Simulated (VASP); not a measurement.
A run of VASP 6.6.1 is set up as follows.

The input INCAR:

```
PREC = Accurate
ENCUT = 400
EDIFF = 1E-6
ISMEAR = 0
SIGMA = 0.03
LREAL = F
LASPH = T
NELM = 120
ALGO = Normal
ISIF = 2
LWAVE = F
LCHARG = F
GGA = PE
NBANDS = 20
GGA_COMPAT = F
```

Contents of KPOINTS:

```
regular mesh
0
Gamma
  1 1 1
```

Contents of POSCAR:

```
Nb
1.0
    8.0000000000      0.0000000000      0.0000000000
    0.0000000000      8.3000000000      0.0000000000
    0.0000000000      0.0000000000      8.6000000000
Nb
2
Direct
    0.5000000000      0.4819280000      0.3430230000
    0.5000000000      0.4819280000      0.5872090000
```

Potentials or basis: VASP PAW PBE potentials, release 64 (Nb_sv).

The run is started by

```bash
$ cat potpaw_PBE.64/Nb_sv/POTCAR > POTCAR
$ mpirun -np 1 vasp_gam > vasp.out
```

**Question.** Predict the largest force.

**Answer.** 0.818 eV/Å.

**Question.** Estimate the gap between the frontier levels.

**Answer.** 0.17 eV.

Forces in eV/Å, atoms in the order of the input:
```
Nb   0.000  0.000  0.818
Nb   0.000  0.000 -0.818
```

Timing: the PBE single point behind this (2 atoms in its input) took 33 s (wall time) on one MPI rank of Intel Xeon 8259CL. The host was shared with other jobs.
